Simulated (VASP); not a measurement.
# YVO4 (I4_1/amd) in VASP: single point with LDA

Aim: the single point of YVO4 with LDA.

Program: VASP 6.6.1. These are calculated values, not measurements. Logs are shortened: lines on timing, memory, paths and dates and some standing lists are left out, and cuts for length are marked.

### Step 1. The cell of the first run

It takes space group I4_1/amd (No. 141, tetragonal). Conventional cell: a = 6.969 Å, b = 6.969 Å, c = 6.149 Å, α = 90.00°, β = 90.00°, γ = 90.00°. Y (site symmetry -4m2) has 8 O at 2.23 to 2.38 Å and 2 V at 3.07 Å within 3.1 Å. V (site symmetry -4m2) has 4 O at 1.69 Å within 2.2 Å. O (site symmetry m) has 1 V at 1.69 Å and 2 Y at 2.23 to 2.38 Å within 2.4 Å.

### Step 2. Single point, LDA

File INCAR:

```
  ALGO = Normal
  EDIFF = 1E-6
  ENCUT = 1340
  GGA_COMPAT = F
  ISIF = 2
  ISMEAR = 0
  LASPH = T
  LCHARG = T
  LELF = T
  LREAL = F
  LVHAR = T
  LWAVE = F
  NBANDS = 60
  NELM = 120
  PREC = Accurate
  SIGMA = 0.01
```

File KPOINTS:

```
k-points
0
Gamma
  4 4 4
```

File POSCAR:

```
YVO4
1.0
   -3.4843931173      3.4843931173      3.0746954603
    3.4843931173     -3.4843931173      3.0746954603
    3.4843931173      3.4843931173     -3.0746954603
Y V O
2 2 8
Direct
    0.8750000000      0.1250000000      0.7500000000
    0.1250000000      0.8750000000      0.2500000000
    0.6250000000      0.3750000000      0.2500000000
    0.3750000000      0.6250000000      0.7500000000
    0.6354122966      0.1992837407      0.4361285559
    0.3645877034      0.8007162593      0.5638714441
    0.1992837407      0.2631551848      0.5638714441
    0.8007162593      0.7368448152      0.4361285559
    0.2631551848      0.1992837407      0.0638714441
    0.7368448152      0.8007162593      0.9361285559
    0.1992837407      0.6354122966      0.9361285559
    0.8007162593      0.3645877034      0.0638714441
```

Potentials or basis: VASP PAW LDA potentials, release 64 (Y_sv, V_sv, O_h).

Run with:

```sh
cat potpaw_LDA.64/Y_sv/POTCAR potpaw_LDA.64/V_sv/POTCAR potpaw_LDA.64/O_h/POTCAR > POTCAR
mpirun -np 1 vasp_std > vasp.out
```

OUTCAR:

```text
EDIFF = 1E-6
   ENCUT = 1340
   ISIF = 2
   ISMEAR = 0
   LASPH = T
   LREAL = F
   NELM = 120
   PREC = Accurate

 ion  position               nearest neighbor table
   1  0.875  0.125  0.750-   5 2.23  12 2.23   9 2.23   8 2.23  10 2.38   7 2.38  11 2.38   6 2.38
                             4 3.07   4 3.07   2 3.81   2 3.81   2 3.81   2 3.81
   2  0.125  0.875  0.250-   6 2.23  11 2.23  10 2.23   7 2.23   8 2.38   9 2.38   5 2.38  12 2.38
                             3 3.07   3 3.07   1 3.81   1 3.81   1 3.81   1 3.81
   3  0.625  0.375  0.250-   8 1.69   9 1.69   5 1.69  12 1.69   2 3.07   2 3.07
   4  0.375  0.625  0.750-   7 1.69  10 1.69   6 1.69  11 1.69   1 3.07   1 3.07
   5  0.635  0.199  0.436-   3 1.69   1 2.23   2 2.38
   6  0.365  0.801  0.564-   4 1.69   2 2.23   1 2.38
   7  0.199  0.263  0.564-   4 1.69   2 2.23   1 2.38
   8  0.801  0.737  0.436-   3 1.69   1 2.23   2 2.38
   9  0.263  0.199  0.064-   3 1.69   1 2.23   2 2.38
  10  0.737  0.801  0.936-   4 1.69   2 2.23   1 2.38
  11  0.199  0.635  0.936-   4 1.69   2 2.23   1 2.38
  12  0.801  0.365  0.064-   3 1.69   1 2.23   2 2.38

  LATTYP: Found a body centered tetragonal cell.
 ALAT       =     6.9687862346
 C/A-ratio  =     0.8824192210

  Lattice vectors:

 A1 = (  -3.4843931173,   3.4843931173,   3.0746954603)
 A2 = (   3.4843931173,  -3.4843931173,   3.0746954603)
 A3 = (   3.4843931173,   3.4843931173,  -3.0746954603)

Analysis of symmetry for initial positions (statically):
=====================================================================
 Subroutine PRICEL returns:
 Original cell was already a primitive cell.

 Routine SETGRP: Setting up the symmetry group for a
 body centered tetragonal supercell.

 Subroutine GETGRP returns: Found 16 space group operations
 (whereof  4 operations were pure point group operations)
 out of a pool of 16 trial point group operations.

The static configuration has the point symmetry C_2h.
 The point group associated with its full space group is D_4h.

Analysis of symmetry for dynamics (positions and initial velocities):
=====================================================================
 Subroutine PRICEL returns:
 Original cell was already a primitive cell.

 Routine SETGRP: Setting up the symmetry group for a
 body centered tetragonal supercell.

 Subroutine GETGRP returns: Found 16 space group operations
 (whereof  4 operations were pure point group operations)
 out of a pool of 16 trial point group operations.

The dynamic configuration has the point symmetry C_2h.
 The point group associated with its full space group is D_4h.

 Subroutine INISYM returns: Found 16 space group operations
 (whereof  4 operations are pure point group operations),
 and found     1 'primitive' translations

----------------------------------------------------------------------------------------

                                     Primitive cell

  volume of cell :     149.3195

  direct lattice vectors                    reciprocal lattice vectors
    -3.484393117  3.484393117  3.074695460     0.000000000  0.143497012  0.162617731
     3.484393117 -3.484393117  3.074695460     0.143497012  0.000000000  0.162617731
     3.484393117  3.484393117 -3.074695460     0.143497012  0.143497012  0.000000000

  length of vectors
     5.808247840  5.808247840  5.808247840     0.216877659  0.216877659  0.202935420

  position of ions in fractional coordinates (direct lattice)
     0.875000000  0.125000000  0.750000000
     0.125000000  0.875000000  0.250000000
     0.625000000  0.375000000  0.250000000
     0.375000000  0.625000000  0.750000000
     0.635412297  0.199283741  0.436128556
     0.364587703  0.800716259  0.563871444
     0.199283741  0.263155185  0.563871444
     0.800716259  0.736844815  0.436128556
     0.263155185  0.199283741  0.063871444
     0.736844815  0.800716259  0.936128556
     0.199283741  0.635412297  0.936128556
     0.800716259  0.364587703  0.063871444

  ion indices of the primitive-cell ions
   primitive index   ion index
                 1           1
                 2           2
                 3           3
                 4           4
                 5           5
                 6           6
                 7           7
                 8           8
                 9           9
                10          10
                11          11
                12          12

----------------------------------------------------------------------------------------

 KPOINTS: k-points

Automatic generation of k-mesh.
 Grid dimensions read from file:
 generate k-points for:    4    4    4

 Generating k-lattice:

  Cartesian coordinates                     Fractional coordinates (reciprocal lattice)
     0.000000000  0.035874253  0.040654433     0.250000000  0.000000000  0.000000000
     0.035874253  0.000000000  0.040654433     0.000000000  0.250000000  0.000000000
     0.035874253  0.035874253  0.000000000     0.000000000  0.000000000  0.250000000

  Length of vectors
     0.054219415  0.054219415  0.050733855

  Shift w.r.t. Gamma in fractional coordinates (k-lattice)
     0.000000000  0.000000000  0.000000000

 Subroutine IBZKPT returns following result:
 ===========================================

 Found     13 irreducible k-points:

 Following reciprocal coordinates:
            Coordinates               Weight
  0.000000  0.000000  0.000000      1.000000
  0.250000  0.000000 -0.000000      8.000000
  0.500000  0.000000 -0.000000      4.000000
  0.250000  0.250000 -0.000000      8.000000
  0.500000  0.250000  0.000000     16.000000
 -0.250000  0.250000  0.000000      4.000000
  0.500000  0.500000 -0.000000      2.000000
  0.250000  0.250000  0.250000      2.000000
 -0.250000  0.250000  0.250000      4.000000
  0.500000  0.500000  0.250000      4.000000
 -0.250000  0.500000  0.250000      8.000000
 -0.250000 -0.250000  0.250000      2.000000
  0.500000  0.500000  0.500000      1.000000
   k-points           NKPTS =     13   k-points in BZ     NKDIM =     13   number of bands    NBANDS=     60
   number of dos      NEDOS =    301   number of ions     NIONS =     12
   total plane-waves  NPLWV = 343000
   dimension x,y,z NGX =    70 NGY =   70 NGZ =   70
   dimension x,y,z NGXF=   140 NGYF=  140 NGZF=  140
   ions per type =               2   2   8
   NGX,Y,Z   is equivalent  to a cutoff of  20.04, 20.04, 20.04 a.u.
   NGXF,Y,Z  is equivalent  to a cutoff of  40.07, 40.07, 40.07 a.u.
 SYSTEM =  unknown system
   PREC   = accura    normal or accurate (medium, high low for compatibility)
   ISTART =      0    job   : 0-new  1-cont  2-samecut
   ICHARG =      2    charge: 1-file 2-atom 10-const
   ISPIN  =      1    spin polarized calculation?
   LNONCOLLINEAR =      F non collinear calculations
   LSORBIT =      F    spin-orbit coupling
   LASPH  =      T    aspherical Exc in radial PAW
   ENCUT  = 1340.0 eV  98.49 Ry    9.92 a.u.  17.34 17.34 17.34*2*pi/ulx,y,z
   NELM   =    120;   NELMIN=  2; NELMDL= -5     # of ELM steps
   EDIFF  = 0.1E-05   stopping-criterion for ELM
   LREAL  =      F    real-space projection
   EDIFFG = 0.1E-04   stopping-criterion for IOM
   NSW    =      0    number of steps for IOM
   IBRION =     -1    ionic relax: 0-MD 1-quasi-New 2-CG
   NFREE  =      0    steps in history (QN), initial steepest desc. (CG)
   ISIF   =      2    stress and relaxation
   ISYM   =      2    0-nonsym 1-usesym 2-fastsym
   POTIM  = 0.5000    time-step for ionic-motion
   TEBEG  =    0.0;   TEEND  =   0.0 temperature during run
   PSTRESS=    0.0 pullay stress
   NELECT =      96.0000    total number of electrons
   NUPDOWN=      -1.0000    fix difference up-down
   EMIN   =  10.00;   EMAX   =-10.00  energy-range for DOS
   EFERMI =   0.00;   METHOD = LEGACY
   ISMEAR =     0;   SIGMA  =   0.01  broadening in eV -4-tet -1-fermi 0-gaus
   EFERMI_NEDOS =   21; number of points for ismear=-14 and -15
   IALGO  =     38    algorithm
   IMIX   =      4    mixing-type and parameters
     AMIX     =   0.40;   BMIX     =  1.00
     AMIX_MAG =   1.60;   BMIX_MAG =  1.00
  volume/ion in A,a.u.               =      12.44        83.97
  Fermi-wavevector in a.u.,A,eV,Ry     =   1.412949  2.670086 27.163004  1.996424
  Thomas-Fermi vector in A             =   2.534645
   LORBIT       =      0    0 simple, 1 ext, 2 COOP (PROOUT), +10 PAW based schemes
   GGA     = CA    functional components
   LHFCALC =     F    Hartree Fock is set to
   AEXX    =    0.0000 exact exchange contribution
   IVDW    =     0    specifies the selected vdW correction
   LEPSILON=     F    determine dielectric tensor
   LRPA    =     F    only Hartree local field effects (RPA)
 non-spin polarized calculation
 Gauss-broadening in eV      SIGMA  =   0.01
  energy-cutoff  :     1340.00
  volume of cell :      149.32
 maximum number of plane-waves:     16662
 NGX is ok and might be reduce to    70

 number of electron      95.9999998 magnetization

 Free energy of the ion-electron system (eV)
  ---------------------------------------------------
  ext. energy  EPLUGINS =         0.00000000
  ---------------------------------------------------
  free energy    TOTEN  =      -116.56637248 eV

  energy without entropy =     -116.56637248  energy(sigma->0) =     -116.56637248

 E-fermi :   1.9973     XC(G=0): -11.1266

 val. band max:        1.9432186344   @ k =   0.0000   0.0000   0.0000
 cond. band min:       4.8831910959   @ k =   0.0000   0.0000   0.0000
 fundamental gap:      2.9399724614
 Fermi energy:         1.9973095250

 k-point     1 :       0.0000    0.0000    0.0000
  band No.  band energies     occupation
      1     -60.7268      2.00000
      2     -60.7259      2.00000
      3     -36.9846      2.00000
      4     -36.9470      2.00000
      5     -35.3214      2.00000
      6     -35.3212      2.00000
[... 808 lines left out ...]
     59       9.4322      0.00000
     60       9.4700      0.00000

------------------------ aborting loop because EDIFF is reached ----------------------------------------

  FORCE on cell =-STRESS in cart. coord.  units (eV):
  Direction    XX          YY          ZZ          XY          YZ          ZX
  --------------------------------------------------------------------------------------
  -------------------------------------------------------------------------------------
  Total        4.3960635      4.3960635      4.6795033      0.0000000      0.0000000      0.0000000
  in kB       47.1691604     47.1691604     50.2104308      0.0000000      0.0000000      0.0000000
  external PRESSURE =      48.1829172 kB  Pullay stress =       0.0000000 kB

 VOLUME and BASIS-vectors are now :
 -----------------------------------------------------------------------------
  energy-cutoff  :     1340.00
  volume of cell :      149.32
      direct lattice vectors                 reciprocal lattice vectors
    -3.484393117  3.484393117  3.074695460     0.000000000  0.143497012  0.162617731
     3.484393117 -3.484393117  3.074695460     0.143497012  0.000000000  0.162617731
     3.484393117  3.484393117 -3.074695460     0.143497012  0.143497012  0.000000000

 POSITION                                       TOTAL-FORCE (eV/Angst)
 -----------------------------------------------------------------------------------
      0.00000      5.22659      0.76867        -0.000000      0.000000      0.000000
      3.48439     -1.74220      2.30602        -0.000000      0.000000      0.000000
     -0.00000      1.74220      2.30602        -0.000000      0.000000      0.000000
      3.48439      1.74220      0.76867        -0.000000      0.000000      0.000000
     -0.00000      3.03929      1.22547        -0.000000      0.133734     -0.112523
      3.48439      0.44511      1.84922        -0.000000     -0.133734      0.112523
      2.18730      1.74220     -0.31187        -0.133734      0.000000     -0.112523
      1.29709      1.74220      3.38657         0.133734      0.000000      0.112523
     -0.00000      0.44511      1.22547         0.000000     -0.133734     -0.112523
      3.48439      3.03929      1.84922         0.000000      0.133734      0.112523
      4.78148      1.74220     -0.31187         0.133734      0.000000     -0.112523
     -1.29709      1.74220      3.38657        -0.133734      0.000000      0.112523
 -----------------------------------------------------------------------------------
    total drift:                                0.000000      0.000000     -0.000000

  FREE ENERGIE OF THE ION-ELECTRON SYSTEM (eV)
  ---------------------------------------------------
  free  energy   TOTEN  =      -116.5663724845 eV

  energy  without entropy=     -116.5663724845  energy(sigma->0) =     -116.56637248
```

It took 14 min on 1 thread of Intel Xeon Platinum 8259CL at 2.50GHz (Skylake/Cascade Lake), shared host; peak memory 0.78 GiB.

What came out:

- Free energy: -116.5664 eV
- Pressure: 4.8 GPa
- Largest force: 0.175 eV/Å
- Band gap on the k mesh: 2.94 eV

Forces on the atoms (eV/Å):
```
Y    0.000  0.000  0.000
Y    0.000  0.000  0.000
V    0.000  0.000  0.000
V    0.000  0.000  0.000
O    0.000  0.134 -0.113
O    0.000 -0.134  0.113
O   -0.134  0.000 -0.113
O    0.134  0.000  0.113
O    0.000 -0.134 -0.113
O    0.000  0.134  0.113
O    0.134  0.000 -0.113
O   -0.134  0.000  0.113
```

Stress tensor (GPa, compression positive):
```
4.72 0.00 0.00
0.00 4.72 0.00
0.00 0.00 5.02
```

Levels at points of the mesh, in eV from the valence-band top:
```csv
k point,band 44,band 45,band 46,band 47,band 48,band 49,band 50,band 51,band 52,band 53
"(0.00, 0.00, 0.00)",-0.42,-0.42,-0.36,-0.36,0.00,2.94,3.79,3.99,4.03,4.36
"(0.50, 0.00, 0.00)",-1.09,-0.93,-0.84,-0.17,-0.11,3.78,3.92,3.93,3.93,4.75
"(0.50, 0.50, 0.00)",-0.95,-0.82,-0.82,-0.39,-0.39,3.74,3.74,3.92,3.92,4.88
"(0.50, 0.50, 0.50)",-0.91,-0.90,-0.90,-0.53,-0.53,3.81,3.81,4.12,4.12,4.96
```

Caveat: the cell stands under pressure. A k mesh can miss the band edges.
